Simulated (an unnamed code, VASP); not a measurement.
**Cr in VASP and in the unnamed code**

The input INCAR:

```
ALGO = Fast
EDIFF = 1E-6
ENCUT = 520
GGA = PE
ISIF = 2
ISMEAR = 0
LASPH = T
LCHARG = F
LREAL = F
LWAVE = F
NBANDS = 12
NELM = 100
PREC = Accurate
SIGMA = 0.15
```

KPOINTS

```
k-points
0
Gamma
  24 24 24
```

POSCAR

```
Cr
1.0
   -1.4419500000      1.4671841250      1.4671841250
    1.4419500000     -1.4167158750      1.4167158750
    1.4419500000      1.4167158750     -1.4167158750
Cr
1
Direct
    0.0000000000      0.0000000000      0.0000000000
```

Input for the unnamed code:

```yaml
crystal:
  lattice:
    - [-1.44195, 1.467184125, 1.467184125]
    - [1.44195, -1.416715875, 1.416715875]
    - [1.44195, 1.416715875, -1.416715875]
  atoms:
    - { symbol: Cr, position: [0.0, 0.0, 0.0] }
basis:
  ecutwfc: 420
kpoints:
  mp_grid: { grid: [24, 24, 24] }
hamiltonian:
  xc: pbe
scf:
  occupations: { method: gaussian, width: 0.15 }
output:
  forces: true
  stress: true
  eigenvalues: true
  write_density: true
  write_potential: true
  elf: true
  volumetric_format: npy
```

Change from the starting cell: strain +0.0350 x Voigt [0, 0, 0, 1, 0, 0], atoms carried along.

Alike in both runs: task single point; functional PBE; k mesh 24 × 24 × 24; occupations gaussian, width 0.15 eV; no spin polarisation.

|  | VASP | unnamed code |
| --- | --- | --- |
| version | VASP 6.6.1 | unnamed code |
| potentials or method | VASP PAW PBE potentials, release 64 (Cr_pv) | scalar-relativistic, plane waves, PAW |
| plane-wave cutoff (eV) | 520 | 420 |
| valence electrons in the cell | 12 | 14 |

The unnamed code gave:

| Item | Value |
| --- | --- |
| gap on the k mesh at the Fermi level (eV) | none |
| pressure (GPa) | -8.7 |
| traceless stress, the component that is largest in VASP (GPa) | -3.17 |

Task: Estimate VASP's values.

Result: gap on the k mesh at the Fermi level (eV): none; pressure (GPa): -9.2; traceless stress, the component that is largest in VASP (GPa): -3.10.

A gap of «none» marks a metal or a gap that the smearing closes. With one functional, cell and mesh, what is left measures potentials, basis and numerics. VASP's potentials hold 12 valence electrons a cell and the unnamed code's 14, so a difference there can come from the potentials and not from the codes.

Run times:

|  | VASP | unnamed code |
| --- | --- | --- |
| wall time | not given | 15 s |
| run on | 1 core | 1 thread |
| processor | AMD EPYC 9R45 (Zen 5) | Arm Neoverse V2 |
| launch command | `mpirun -np 1 vasp_std > vasp.out` | `dft run input.yaml --threads 1 --pin off --max-ram 2560MiB --backend cpu --events-out ev --progress --plain --runs-dir out` |

Each run was timed once on a host shared with other jobs, which can slow it. A time includes anything else that the run computed. The unnamed code was a development build. These times show the scale of the cost.
